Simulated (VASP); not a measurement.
# Li3HS (Pm-3m) in VASP: further runs

The runs below take Li3HS through single point, relaxation of cell and atoms, with r2SCAN.

Everything below comes from runs of VASP 6.6.1. Logs are shortened: lines on timing, memory, paths and dates and some standing lists are left out, and cuts for length are marked.

### Step 1. The cell of the first run

The structure is cubic, space group Pm-3m (No. 221). The conventional cell has a = 3.792 Å, b = 3.792 Å, c = 3.792 Å, α = 90.00°, β = 90.00°, γ = 90.00°. Within 3.5 Å of S (site symmetry m-3m) lie 12 Li at 2.68 Å and 8 H at 3.28 Å. Within 2.5 Å of H (site symmetry m-3m) lie 6 Li at 1.90 Å. Within 2.5 Å of Li (site symmetry 4/mmm) lie 2 H at 1.90 Å.

### Step 2. Single point, r2SCAN

POSCAR reads:

```
Li3HS
1.0
    3.7924534790      0.0000000000      0.0000000000
    0.0000000000      3.7924534790      0.0000000000
    0.0000000000      0.0000000000      3.7924534790
S H Li
1 1 3
Direct
    0.5000000000      0.5000000000      0.5000000000
    0.0000000000      0.0000000000      0.0000000000
    0.5000000000      0.0000000000      0.0000000000
    0.0000000000      0.5000000000      0.0000000000
    0.0000000000      0.0000000000      0.5000000000
```

INCAR.step1 reads:

```
ALGO     = Normal         # electronic algorithm
EDIFF    = 1E-4           # SCF threshold, eV
ENCUT    = 520            # plane-wave cutoff, eV
GGA      = PE             # functional
ISMEAR   = 0              # smearing method
LASPH    = T              # aspherical terms in the spheres
LCHARG   = F              # write CHGCAR
LREAL    = F              # projectors in reciprocal space
LWAVE    = T              # write WAVECAR
NBANDS   = 16             # bands
NELM     = 60             # most SCF steps
PREC     = Accurate       # precision mode
SIGMA    = 0.02           # smearing width, eV
```

INCAR.step2 reads:

```
ALGO     = Normal         # electronic algorithm
EDIFF    = 1E-6           # SCF threshold, eV
ENCUT    = 520            # plane-wave cutoff, eV
ISIF     = 2              # what is computed and relaxed
ISMEAR   = 0              # smearing method
ISTART   = 1            
LASPH    = T              # aspherical terms in the spheres
LCHARG   = T              # write CHGCAR
LELF     = T              # ELF
LMIXTAU  = T            
LREAL    = F              # projectors in reciprocal space
LVHAR    = T            
LWAVE    = F              # write WAVECAR
METAGGA  = R2SCAN         # meta-GGA
NBANDS   = 16             # bands
NELM     = 60             # most SCF steps
PREC     = Accurate       # precision mode
SIGMA    = 0.02           # smearing width, eV
```

KPOINTS reads:

```
k-points
0
Gamma
  6 6 6
```

Potentials or basis: VASP PAW PBE potentials, release 64 (S, H, Li_sv).

On the command line:

```sh
$ cat potpaw_PBE.64/S/POTCAR potpaw_PBE.64/H/POTCAR potpaw_PBE.64/Li_sv/POTCAR > POTCAR
$ cp INCAR.step1 INCAR
$ mpirun -np 1 vasp_std > vasp.out
$ cp INCAR.step2 INCAR
$ mpirun -np 1 vasp_std > vasp.out
```

OUTCAR:

```text
EDIFF = 1E-6
   ENCUT = 520
   ISIF = 2
   ISMEAR = 0
   ISTART = 1
   LASPH = T
   LREAL = F
   METAGGA = R2SCAN
   NELM = 60
   PREC = Accurate

 ion  position               nearest neighbor table
   1  0.500  0.500  0.500-   3 2.68   4 2.68   5 2.68   3 2.68   4 2.68   3 2.68   5 2.68   3 2.68
                             4 2.68   5 2.68   4 2.68   5 2.68
   2  0.000  0.000  0.000-
   3  0.500  0.000  0.000-   1 2.68   1 2.68   1 2.68   1 2.68
   4  0.000  0.500  0.000-   1 2.68   1 2.68   1 2.68   1 2.68
   5  0.000  0.000  0.500-   1 2.68   1 2.68   1 2.68   1 2.68

  LATTYP: Found a simple cubic cell.
 ALAT       =     3.7924534790

  Lattice vectors:

 A1 = (   3.7924534790,   0.0000000000,   0.0000000000)
 A2 = (   0.0000000000,   3.7924534790,   0.0000000000)
 A3 = (   0.0000000000,   0.0000000000,   3.7924534790)

Analysis of symmetry for initial positions (statically):
=====================================================================
 Subroutine PRICEL returns:
 Original cell was already a primitive cell.

 Routine SETGRP: Setting up the symmetry group for a
 simple cubic supercell.

 Subroutine GETGRP returns: Found 48 space group operations
 (whereof 48 operations were pure point group operations)
 out of a pool of 48 trial point group operations.

The static configuration has the point symmetry O_h .

Analysis of symmetry for dynamics (positions and initial velocities):
=====================================================================
 Subroutine PRICEL returns:
 Original cell was already a primitive cell.

 Routine SETGRP: Setting up the symmetry group for a
 simple cubic supercell.

 Subroutine GETGRP returns: Found 48 space group operations
 (whereof 48 operations were pure point group operations)
 out of a pool of 48 trial point group operations.

The dynamic configuration has the point symmetry O_h .

 Subroutine INISYM returns: Found 48 space group operations
 (whereof 48 operations are pure point group operations),
 and found     1 'primitive' translations

----------------------------------------------------------------------------------------

                                     Primitive cell

  volume of cell :      54.5457

  direct lattice vectors                    reciprocal lattice vectors
     3.792453479  0.000000000  0.000000000     0.263681547  0.000000000  0.000000000
     0.000000000  3.792453479  0.000000000     0.000000000  0.263681547  0.000000000
     0.000000000  0.000000000  3.792453479     0.000000000  0.000000000  0.263681547

  length of vectors
     3.792453479  3.792453479  3.792453479     0.263681547  0.263681547  0.263681547

  position of ions in fractional coordinates (direct lattice)
     0.500000000  0.500000000  0.500000000
     0.000000000  0.000000000  0.000000000
     0.500000000  0.000000000  0.000000000
     0.000000000  0.500000000  0.000000000
     0.000000000  0.000000000  0.500000000

  ion indices of the primitive-cell ions
   primitive index   ion index
                 1           1
                 2           2
                 3           3
                 4           4
                 5           5

----------------------------------------------------------------------------------------

 KPOINTS: k-points

Automatic generation of k-mesh.
 Grid dimensions read from file:
 generate k-points for:    6    6    6

 Generating k-lattice:

  Cartesian coordinates                     Fractional coordinates (reciprocal lattice)
     0.043946924  0.000000000  0.000000000     0.166666667  0.000000000  0.000000000
     0.000000000  0.043946924  0.000000000     0.000000000  0.166666667  0.000000000
     0.000000000  0.000000000  0.043946924     0.000000000  0.000000000  0.166666667

  Length of vectors
     0.043946924  0.043946924  0.043946924

  Shift w.r.t. Gamma in fractional coordinates (k-lattice)
     0.000000000  0.000000000  0.000000000

 Subroutine IBZKPT returns following result:
 ===========================================

 Found     20 irreducible k-points:

 Following reciprocal coordinates:
            Coordinates               Weight
  0.000000  0.000000  0.000000      1.000000
  0.166667  0.000000  0.000000      6.000000
  0.333333  0.000000  0.000000      6.000000
  0.500000  0.000000  0.000000      3.000000
  0.166667  0.166667  0.000000     12.000000
  0.333333  0.166667  0.000000     24.000000
[... 12 lines left out ...]
  0.500000  0.500000  0.333333      6.000000
  0.500000  0.500000  0.500000      1.000000
   k-points           NKPTS =     20   k-points in BZ     NKDIM =     20   number of bands    NBANDS=     16
   number of dos      NEDOS =    301   number of ions     NIONS =      5
   total plane-waves  NPLWV =  21952
   dimension x,y,z NGX =    28 NGY =   28 NGZ =   28
   dimension x,y,z NGXF=    56 NGYF=   56 NGZF=   56
   ions per type =               1   1   3
   NGX,Y,Z   is equivalent  to a cutoff of  12.27, 12.27, 12.27 a.u.
   NGXF,Y,Z  is equivalent  to a cutoff of  24.55, 24.55, 24.55 a.u.
 SYSTEM =  unknown system
   PREC   = accura    normal or accurate (medium, high low for compatibility)
   ISTART =      1    job   : 0-new  1-cont  2-samecut
   ICHARG =      0    charge: 1-file 2-atom 10-const
   ISPIN  =      1    spin polarized calculation?
   LNONCOLLINEAR =      F non collinear calculations
   LSORBIT =      F    spin-orbit coupling
   LASPH  =      T    aspherical Exc in radial PAW
   ENCUT  =  520.0 eV  38.22 Ry    6.18 a.u.   7.05  7.05  7.05*2*pi/ulx,y,z
   NELM   =     60;   NELMIN=  2; NELMDL=  0     # of ELM steps
   EDIFF  = 0.1E-05   stopping-criterion for ELM
   LREAL  =      F    real-space projection
[... 7 lines left out ...]
   TEBEG  =    0.0;   TEEND  =   0.0 temperature during run
   PSTRESS=    0.0 pullay stress
   NELECT =      16.0000    total number of electrons
   NUPDOWN=      -1.0000    fix difference up-down
   EMIN   =  10.00;   EMAX   =-10.00  energy-range for DOS
   EFERMI =   0.00;   METHOD = LEGACY
   ISMEAR =     0;   SIGMA  =   0.02  broadening in eV -4-tet -1-fermi 0-gaus
   EFERMI_NEDOS =   21; number of points for ismear=-14 and -15
   IALGO  =     38    algorithm
   IMIX   =      4    mixing-type and parameters
     AMIX     =   0.40;   BMIX     =  1.00
     AMIX_MAG =   1.60;   BMIX_MAG =  1.00
  volume/ion in A,a.u.               =      10.91        73.62
  Fermi-wavevector in a.u.,A,eV,Ry     =   1.087747  2.055544 16.098326  1.183194
  Thomas-Fermi vector in A             =   2.223913
   LORBIT       =      0    0 simple, 1 ext, 2 COOP (PROOUT), +10 PAW based schemes
   METAGGA = R2SCAN    functional components
   LHFCALC =     F    Hartree Fock is set to
   AEXX    =    0.0000 exact exchange contribution
   IVDW    =     0    specifies the selected vdW correction
   LEPSILON=     F    determine dielectric tensor
   LRPA    =     F    only Hartree local field effects (RPA)
 non-spin polarized calculation
 Gauss-broadening in eV      SIGMA  =   0.02
  energy-cutoff  :      520.00
  volume of cell :       54.55
 maximum number of plane-waves:      1492
   NGX = 15   NGY = 15   NGZ = 15

 number of electron      15.9999996 magnetization

 Free energy of the ion-electron system (eV)
  ---------------------------------------------------
  ext. energy  EPLUGINS =         0.00000000
  ---------------------------------------------------
  free energy    TOTEN  =       -23.92517865 eV

  energy without entropy =      -23.92517865  energy(sigma->0) =      -23.92517865

 E-fermi :   2.2288     XC(G=0):  -9.5693

 val. band max:        2.1396325963   @ k =   0.5000   0.5000   0.0000
 cond. band min:       7.1690340912   @ k =   0.5000   0.0000   0.0000
 fundamental gap:      5.0294014950
 Fermi energy:         2.2288325586

 k-point     1 :       0.0000    0.0000    0.0000
  band No.  band energies     occupation
      1     -44.1382      2.00000
      2     -44.0634      2.00000
      3     -44.0634      2.00000
      4      -9.6986      2.00000
      5      -0.3921      2.00000
      6       1.0245      2.00000
[... 8 lines left out ...]
     15      14.7630      0.00000
     16      14.7630      0.00000

 k-point     2 :       0.1667    0.0000    0.0000
  band No.  band energies     occupation
      1     -44.1337      2.00000
      2     -44.0677      2.00000
      3     -44.0634      2.00000
      4      -9.6249      2.00000
      5      -1.0666      2.00000
      6       1.1641      2.00000
[... 8 lines left out ...]
     15      13.9210      0.00000
     16      13.9210      0.00000

 k-point     3 :       0.3333    0.0000    0.0000
  band No.  band energies     occupation
      1     -44.1220      2.00000
      2     -44.0787      2.00000
      3     -44.0633      2.00000
      4      -9.4662      2.00000
      5      -2.0129      2.00000
      6       1.4832      2.00000
[... 8 lines left out ...]
     15      14.1634      0.00000
     16      15.5739      0.00000

 k-point     4 :       0.5000    0.0000    0.0000
  band No.  band energies     occupation
      1     -44.1127      2.00000
      2     -44.0877      2.00000
      3     -44.0633      2.00000
      4      -9.3803      2.00000
      5      -2.4077      2.00000
      6       1.6700      2.00000
[... 8 lines left out ...]
     15      15.7742      0.00000
     16      16.3357      0.00000
[... 248 lines left out ...]
 k-point    18 :       0.5000    0.3333    0.3333
  band No.  band energies     occupation
      1     -44.0932      2.00000
      2     -44.0869      2.00000
      3     -44.0809      2.00000
      4      -8.8520      2.00000
      5      -1.5402      2.00000
      6      -0.3673      2.00000
[... 8 lines left out ...]
     15      16.3325      0.00000
     16      17.9854      0.00000

 k-point    19 :       0.5000    0.5000    0.3333
  band No.  band energies     occupation
      1     -44.0869      2.00000
      2     -44.0868      2.00000
      3     -44.0868      2.00000
      4      -8.7471      2.00000
      5      -1.3760      2.00000
      6      -0.5817      2.00000
[... 8 lines left out ...]
     15      16.3199      0.00000
     16      18.1291      0.00000

 k-point    20 :       0.5000    0.5000    0.5000
  band No.  band energies     occupation
      1     -44.0867      2.00000
      2     -44.0867      2.00000
      3     -44.0867      2.00000
      4      -8.6361      2.00000
      5      -1.3893      2.00000
      6      -0.5423      2.00000
[... 8 lines left out ...]
     15      18.3556      0.00000
     16      18.5835      0.00000

------------------------ aborting loop because EDIFF is reached ----------------------------------------

  FORCE on cell =-STRESS in cart. coord.  units (eV):
  Direction    XX          YY          ZZ          XY          YZ          ZX
  --------------------------------------------------------------------------------------
  -------------------------------------------------------------------------------------
  Total       -0.0448562     -0.0448562     -0.0448562      0.0000000      0.0000000     -0.0000000
  in kB       -1.3175643     -1.3175643     -1.3175643      0.0000000      0.0000000     -0.0000000
  external PRESSURE =      -1.3175643 kB  Pullay stress =       0.0000000 kB

 VOLUME and BASIS-vectors are now :
 -----------------------------------------------------------------------------
  energy-cutoff  :      520.00
  volume of cell :       54.55
      direct lattice vectors                 reciprocal lattice vectors
     3.792453479  0.000000000  0.000000000     0.263681547  0.000000000  0.000000000
     0.000000000  3.792453479  0.000000000     0.000000000  0.263681547  0.000000000
     0.000000000  0.000000000  3.792453479     0.000000000  0.000000000  0.263681547

 POSITION                                       TOTAL-FORCE (eV/Angst)
 -----------------------------------------------------------------------------------
      1.89623      1.89623      1.89623         0.000000      0.000000      0.000000
      0.00000      0.00000      0.00000         0.000000      0.000000      0.000000
      1.89623      0.00000      0.00000         0.000000      0.000000      0.000000
      0.00000      1.89623      0.00000         0.000000      0.000000      0.000000
      0.00000      0.00000      1.89623         0.000000      0.000000      0.000000
 -----------------------------------------------------------------------------------
    total drift:                                0.000000      0.000000     -0.000000

  FREE ENERGIE OF THE ION-ELECTRON SYSTEM (eV)
  ---------------------------------------------------
  free  energy   TOTEN  =       -23.9251786504 eV

  energy  without entropy=      -23.9251786504  energy(sigma->0) =      -23.92517865
```

It took 48 s on 1 thread of Intel Xeon Platinum 8259CL at 2.50GHz (Skylake/Cascade Lake), shared host; peak memory 0.16 GiB.

What came out:

| Item | Value |
| --- | --- |
| Free energy | -23.9252 eV |
| Band gap on the k mesh | 5.03 eV (least direct gap 5.48 eV) |

Caveat: the cutoff is under 1.25 times the usual one of these potentials, so pressure, stress and relaxed cells hold a basis-set (Pulay) error; the PAW data sets were made with another functional, which shifts forces and pressure a little.

### Step 3. Relaxation of cell and atoms, r2SCAN

This run uses another cell than the first one, of 10.98 Å³/atom.

Changes to POSCAR since step 2:

```diff
@@ -2,5 +2,5 @@
 1.0
-    3.7924534790      0.0000000000      0.0000000000
-    0.0000000000      3.7924534790      0.0000000000
-    0.0000000000      0.0000000000      3.7924534790
+    3.8011716747      0.0000000000      0.0000000000
+    0.0000000000      3.8011716747      0.0000000000
+    0.0000000000      0.0000000000      3.8011716747
 S H Li
```

INCAR.step1 reads:

```
SYSTEM = Li3HS
  ALGO = Normal
  EDIFF = 1E-4
  ENCUT = 600
  GGA = PE
  ISMEAR = 0
  LASPH = .True.
  LCHARG = .False.
  LREAL = .False.
  LWAVE = .True.
  NELM = 100
  PREC = Accurate
  SIGMA = 0.02
```

INCAR.step2 reads:

```
SYSTEM = Li3HS
  ALGO = Normal
  EDIFF = 1E-7
  EDIFFG = -0.005
  ENCUT = 600
  IBRION = 2
  ISIF = 3
  ISMEAR = 0
  ISTART = 1
  LASPH = .True.
  LCHARG = .False.
  LMIXTAU = .True.
  LREAL = .False.
  LWAVE = .False.
  METAGGA = R2SCAN
  NELM = 100
  NSW = 70
  PREC = Accurate
  SIGMA = 0.02
```

KPOINTS reads:

```
k-points
0
Gamma
  6 6 6
  0 0 0
```

Potentials or basis: VASP PAW PBE potentials, release 64 (S, H, Li_sv).

On the command line:

```sh
$ cat potpaw_PBE.64/S/POTCAR potpaw_PBE.64/H/POTCAR potpaw_PBE.64/Li_sv/POTCAR > POTCAR
$ cp INCAR.step1 INCAR
$ mpirun -np 1 vasp_std > vasp.out
$ cp INCAR.step2 INCAR
$ mpirun -np 1 vasp_std > vasp.out
```

It took 3.9 min on 1 thread of Intel Xeon Platinum 8259CL at 2.50GHz (Skylake/Cascade Lake), shared host; peak memory 0.18 GiB.

It converged, with:

| Quantity | Value |
| --- | --- |
| Free energy | -23.9252 eV |
| Relaxed volume | 10.82 Å³/atom |
| Relaxed cell | a = 3.783 Å, b = 3.783 Å, c = 3.783 Å, α = 90.00°, β = 90.00°, γ = 90.00° |
| Space group after relaxing (to 0.1 Å) | Pm-3m (No. 221) |
| Energy gained by relaxing | 0.3 meV/atom |
| Ionic steps | 5 |
| Pressure after relaxing | 0.0 GPa |
| Band gap on the k mesh | 5.08 eV (least direct gap 5.53 eV) |

The path:
| step | energy change (eV) | largest force (eV/Å) | pressure (GPa) | volume (Å³) |
| --- | --- | --- | --- | --- |
| 1 | 0.0000 | 0.0000 | -0.67 | 54.92 |
| 2 | -0.0012 | 0.0000 | -0.37 | 54.56 |
| 3 | -0.0017 | 0.0000 | -0.13 | 54.28 |
| 4 | -0.0013 | 0.0000 | 0.34 | 53.72 |
| 5 | -0.0017 | 0.0000 | 0.00 | 54.12 |

Final structure:
```
S H Li
1.0
     3.78260    0.00000    0.00000
     0.00000    3.78260    0.00000
     0.00000    0.00000    3.78260
S H Li
1 1 3
Direct
  0.50000 0.50000 0.50000
  0.00000 0.00000 0.00000
  0.50000 0.00000 0.00000
  0.00000 0.50000 0.00000
  0.00000 0.00000 0.50000
```

Levels at points of the mesh, in eV from the valence-band top:
```
           k point  band 4  band 5  band 6  band 7  band 8  band 9  band 10  band 11  band 12
(0.00, 0.00, 0.00)  -11.86   -2.53   -1.13   -1.13   -1.13    7.10     7.10     8.16     8.16
(0.50, 0.00, 0.00)  -11.54   -4.57   -0.48   -0.48   -0.45    5.08     5.61     5.61     6.40
(0.50, 0.50, 0.00)  -11.20   -3.49   -2.86   -2.86    0.00    5.70     8.03     8.03     8.49
(0.50, 0.50, 0.50)  -10.78   -3.55   -2.71   -2.71   -2.71    5.69     5.69     5.69    11.81
```

Caveat: the cutoff is under 1.25 times the usual one of these potentials, so pressure, stress and relaxed cells hold a basis-set (Pulay) error; the PAW data sets were made with another functional, which shifts forces and pressure a little.
